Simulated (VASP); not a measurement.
The system is PbS2.

```
Pb S
1.0
     3.81938    0.00000    0.00000
    -1.90969    3.30768    0.00000
     0.00000    0.00000   10.95145
Pb S
2 4
Direct
  0.33333 0.66667 0.25000
  0.66667 0.33333 0.75000
  0.66667 0.33333 0.40458
  0.66667 0.33333 0.09542
  0.33333 0.66667 0.90458
  0.33333 0.66667 0.59542
```

Base run:

```yaml
Program: VASP 6.6.1
Functional: PBE
Potentials_or_basis: VASP PAW PBE potentials, release 64 (Pb_d, S)
Cutoff: 500 eV
k_mesh: 6 × 6 × 2
Occupations: fermi-dirac, width 0.2 eV
Spin: no spin polarisation
```

Its results: band gap on the k mesh zero (bands 26 and 27 overlap by 0.55 eV); pressure 2.9 GPa; largest force 0.265 eV/Å.

**Question.** The run is repeated on the same cell with these changes: occupations from fermi-dirac, width 0.2 eV to fermi-dirac, width 0.02 eV. What comes out?

**Answer.** Band gap on the k mesh zero (bands 26 and 27 overlap by 0.54 eV); pressure 2.4 GPa; largest force 0.231 eV/Å.

Caveats: semilocal functionals underestimate gaps, and a narrow one can read as zero; spin-orbit coupling is left out, which moves the levels of the heavy elements.

Run times: of two timed runs behind this (PBE single point; inputs of 6 atoms), the shorter took 77 s of wall time and the longer 2.1 min, on one MPI rank of Intel Xeon (Emerald Rapids) or Intel Xeon 8481C. Launch command: `mpirun -np 1 vasp_std > vasp.out`. The hosts were shared with other jobs.
